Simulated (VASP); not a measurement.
Write the native input for VASP 6.6.1 that does the following.

| Quantity | Value |
| --- | --- |
| Task | single point |
| Functional | RPBE |
| Potentials or basis | VASP PAW PBE potentials, release 64 (F) |
| Cutoff | 520 eV |
| k mesh | 1 × 1 × 1 |
| Occupations | fermi-dirac, width 0.01 eV |
| Spin | no spin polarisation |
| Dipole correction | no |
| Further INCAR settings | ALGO = Normal; EDIFF = 1e-07; NBANDS = 14 |

The structure of F2 lies in POSCAR:

```
F
1.0
   12.0000000000      0.0000000000      0.0000000000
    0.0000000000     12.3000000000      0.0000000000
    0.0000000000      0.0000000000     12.6000000000
F
2
Direct
    0.5000000000      0.5000000000      0.4434948435
    0.5000000000      0.5000000000      0.5565051565
```

These files were run (other wordings do the same):

INCAR

```
  PREC = Accurate
  ENCUT = 520
  EDIFF = 1E-7
  ISMEAR = -1
  SIGMA = 0.01
  LREAL = False
  LASPH = True
  NELM = 80
  ALGO = Normal
  ISIF = 2
  LWAVE = False
  LCHARG = False
  GGA = RP
  NBANDS = 14
```

KPOINTS

```
Automatic mesh
0
Gamma
  1 1 1
```

Potentials or basis: VASP PAW PBE potentials, release 64 (F).

Run with:

```bash
$ cat potpaw_PBE.64/F/POTCAR > POTCAR
$ mpirun -np 1 vasp_gam > vasp.out
```

It gave:

```json
{"Largest force": "0.335 eV/Å", "Gap between the frontier levels": "3.49 eV"}
```

Caveat: the PAW data sets were made with another functional, which shifts forces and pressure a little.

Wall time 2.8 min on 1 thread of Intel Xeon 8259CL, with other jobs on the host, peak memory 1.3 GiB.
